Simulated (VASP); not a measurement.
Input of a VASP 6.6.1 run:

Contents of INCAR:

```
SYSTEM = CuF
ALGO = Normal ; EDIFF = 1E-7
EDIFFG = -0.04 ; ENCUT = 820
GGA = PE ; GGA_COMPAT = .FALSE.
IBRION = 2 ; ISIF = 3
ISMEAR = 0 ; ISPIN = 2
LASPH = .TRUE. ; LCHARG = .FALSE.
LMAXMIX = 4 ; LORBIT = 11
LREAL = .FALSE. ; LWAVE = .FALSE.
MAGMOM = 1 0 ; NELM = 200
NELMIN = 4 ; NSW = 90
PREC = Accurate ; SIGMA = 0.1
```

Contents of KPOINTS:

```
k-points
0
G
  8 8 6
  0 0 0
```

Contents of POSCAR:

```
CuF
1.0
    2.4710065500      0.0000000000      0.0000000000
    0.0000000000      2.4710065500      0.0000000000
    0.0000000000      0.0000000000      3.4165013900
Cu F
1 1
Direct
    0.0000000000      0.0000000000      0.0000000000
    0.5000000000      0.5000000000      0.5000000000
```

Potentials or basis: VASP PAW PBE potentials, release 64 (Cu_sv_GW, F).

Run with:

```bash
$ cat potpaw_PBE.64/Cu_sv_GW/POTCAR potpaw_PBE.64/F/POTCAR > POTCAR
$ mpirun -np 1 vasp_std > vasp.out
```

Task: What does it give for the relaxed cell?

Result: a = 2.706 Å, b = 2.706 Å, c = 2.927 Å, α = 90.00°, β = 90.00°, γ = 90.00°.

Task: What does it give for the relaxed volume?

Result: 10.71 Å³/atom.

Task: Estimate the space group after relaxing (to 0.1 Å).

Result: P4/mmm (No. 123).

Task: Predict the band gap on the k mesh.

Result: Zero (filled and empty bands overlap).

Stress tensor (GPa, compression positive):
```
-0.02  0.00  0.00
 0.00 -0.02  0.00
 0.00  0.00 -0.47
```

Caveat: semilocal functionals underestimate gaps, and a narrow one can read as zero. With open d or f shells a metallic result of PBE can be an artefact of self-interaction; +U or a hybrid may open a gap.

Cost: the PBE cell relaxation behind this (2 atoms in its input) needed 4.9 min of wall time on one MPI rank of Intel Xeon 6975P-C (Granite Rapids). The host was shared, so the time is rough.
